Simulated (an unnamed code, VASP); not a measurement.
**C in VASP and in the unnamed code**

```
C
1.0
    -0.87249    1.02872    1.67821
     0.87249   -1.02872    1.67821
     0.87249    1.02872   -1.67821
C
1
Direct
  0.50000 0.00000 0.50000
```

Alike in both runs: task single point; functional PBE; k mesh 12 × 12 × 12; occupations gaussian, width 0.1 eV; no spin polarisation.

```csv
,VASP,unnamed code
version,VASP 6.6.1,unnamed code
potentials or method,"VASP PAW PBE potentials, release 64 (C)","scalar-relativistic, plane waves, PAW"
plane-wave cutoff (eV),600,420
valence electrons in the cell,4,4
```

```csv
,VASP,unnamed code,unnamed code less VASP
gap on the k mesh at the Fermi level (eV),none,none,-
pressure (GPa),19.3,19.4,+0.10
"traceless stress, the component that is largest in VASP (GPa)",85.01,85.00,-0.012
```

A gap of «none» marks a metal or a gap that the smearing closes.

The k mesh is coarse, so the values compare programs but aren't converged.

Time and hardware:

|  | VASP | unnamed code |
| --- | --- | --- |
| wall time | not given | 2 s |
| run on | 1 core | 1 thread |
| processor | Intel Xeon 8259CL | Arm Neoverse N1 |
| launch command | `mpirun -np 1 vasp_std > vasp.out` | `dft run input.yaml --threads 1 --pin off --max-ram 2560MiB --backend cpu --events-out ev --progress --plain --runs-dir out` |

Each time is that of a single run on a shared host, so it is rough. A run may also have computed things that aren't shown. The unnamed code was a development build. These times show the scale of the cost.
